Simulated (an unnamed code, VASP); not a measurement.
## Two plane-wave programs on Cu

```
Cu
1.0
    -2.51980    0.00000    0.00000
    -1.25990   -2.18221    0.00000
    -0.63008   -0.36377   16.47051
Cu
8
Direct
  0.92707 0.92707 0.43750
  0.84372 0.84372 0.93750
  0.32291 0.32291 0.06250
  0.23956 0.23956 0.56250
  0.96874 0.96874 0.18750
  0.88539 0.88539 0.68750
  0.61457 0.61457 0.31250
  0.53122 0.53122 0.81250
```

Alike in both runs: task single point; functional PBEsol; k mesh 21 × 21 × 3; occupations gaussian, width 0.15 eV; no spin polarisation.

```csv
,VASP,unnamed code
version,VASP 6.6.1,unnamed code
potentials or method,"VASP PAW PBE potentials, release 64 (Cu)","scalar-relativistic, plane waves, PAW"
plane-wave cutoff (eV),520,420
valence electrons in the cell,88,152
```

The unnamed code gave:

| Item | Value |
| --- | --- |
| gap on the k mesh at the Fermi level (eV) | none |
| pressure (GPa) | 0.2 |
| traceless stress, the component that is largest in VASP (GPa) | 1.26 |
| rms of the force components (eV/Å) | 0.073 |

Question: What did VASP give for the same quantities?

Answer: gap on the k mesh at the Fermi level (eV): none; pressure (GPa): 1.3; traceless stress, the component that is largest in VASP (GPa): 1.24; rms of the force components (eV/Å): 0.073.

VASP's potentials were made for PBE, not for PBEsol. Atom by atom the forces differ by 0.001 eV/Å (rms over components). A gap of «none» marks a metal or a gap that the smearing closes. VASP's potentials hold 88 valence electrons a cell and the unnamed code's 152, so a difference there can come from the potentials and not from the codes.

Time and hardware:

|  | VASP | unnamed code |
| --- | --- | --- |
| wall time | not given | 131 s |
| run on | 4 cores (one MPI rank each) | 2 threads |
| processor | virtual AMD Turin | Arm Neoverse V2 |
| launch command | `mpirun -np 4 vasp_std > vasp.out` | `dft run input.yaml --threads 2 --pin off --max-ram 5120MiB --backend cpu --events-out ev --progress --plain --runs-dir out` |

Each time is that of a single run on a host shared with other jobs, which can slow it. A run may also have computed things that aren't shown. The unnamed code was a development build.
